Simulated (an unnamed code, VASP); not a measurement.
# Li2H: VASP beside the unnamed code

```
CELL_PARAMETERS angstrom
3.12063 0.00000 0.00000
-1.56032 2.70255 0.00000
0.00000 0.00000 3.36945
ATOMIC_POSITIONS crystal
Li 0.33333 0.66667 0.50000
Li 0.66667 0.33333 0.50000
H 0.00000 0.00000 0.00000
```

Alike in both runs: task relaxation of cell and atoms; functional PBE; k mesh 6 × 6 × 6; occupations gaussian, width 0.1 eV; no spin polarisation.

```csv
,VASP,unnamed code
version,VASP 6.6.1,unnamed code
potentials or method,"VASP PAW PBE potentials, release 64 (Li_sv, H_h), cutoff 910 eV","scalar-relativistic, plane waves, PAW"
valence electrons in the cell,7,7
```

|  | VASP | unnamed code | unnamed code less VASP |
| --- | --- | --- | --- |
| gap on the k mesh at the Fermi level, each at its own relaxed structure (eV) | none | none | - |
| relaxed volume (Å³/atom) | 12.93 | 13.01 | +0.082 |
| relaxed cell length with the largest relative difference (Å) | 4.107 | 4.122 | +0.0152 |

A gap of «none» marks a metal or a gap that the smearing closes.

The k mesh is coarse, so the values compare programs but aren't converged. Noted on VASP's run: the volume moved by over 15 %.

Run times:

- unnamed code: 7.3 s of wall time on 1 thread of an AMD EPYC 7B13 (Zen 3), started by `dft run input.yaml --threads 1 --pin off --max-ram 2560MiB --backend cpu --events-out ev --progress --plain --runs-dir out`.

Each time is that of a single run on a host shared with other jobs, which can slow it. The unnamed code's time covers its whole relaxation, of 12 steps. The unnamed code was a development build.
